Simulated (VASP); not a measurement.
Runs of VASP 6.6.1 on TiB2. The structure is that of space group P6/mmm (No. 191), or close to it. The cells are those of the table. 

| task | cell | cutoff (eV) | gap on the mesh (eV) | pressure (GPa) |
| --- | --- | --- | --- | --- |
| electric field gradients | a = 3.030, b = 3.030, c = 3.220 Å, angles 90.0, 90.0, 120.0°, 3 atoms | 420 | none | 0.6 |
| relaxation of shape and atoms at fixed volume | relaxed from a = 3.026, b = 3.026, c = 3.229 Å, angles 90.0, 90.0, 120.0°, 3 atoms | 500 | none | 0.8 |
| single point | a = 3.030, b = 3.030, c = 3.220 Å, angles 90.0, 90.0, 120.0°, 3 atoms | 500 | none | 0.9 |
| relaxation of shape and atoms at fixed volume | relaxed from a = 2.922, b = 2.922, c = 3.117 Å, angles 90.0, 90.0, 120.0°, 3 atoms | 500 | none | 33.5 |
| single point | a = 2.938, b = 2.938, c = 3.082 Å, angles 90.0, 90.0, 120.0°, 3 atoms | 500 | none | (a) |

Alike in all rows: level PBE; potentials or basis VASP PAW PBE potentials, release 64 (Ti_sv, B); no spin polarisation; k mesh 14 × 14 × 11; smearing fermi-dirac 0.05 eV.

Problem. Fill in the values left out.

Solution. (a) 33.6.

Caveats: the cell stands under pressure (at least some runs).

A gap of «none» marks levels without a gap at the run's occupations.

Run times: 5 timed runs behind this (inputs of 3 atoms) needed 23 s to 1.8 min of wall time each (median 44 s), on one MPI rank of various AMD EPYC and Intel Xeon processors. Among them: PBE single point (2 runs), 23 to 34 s each; PBE cell relaxation (2 runs), 57 s to 1.8 min each. Each time covers all that its run computed. The hosts were shared, so the times are rough.
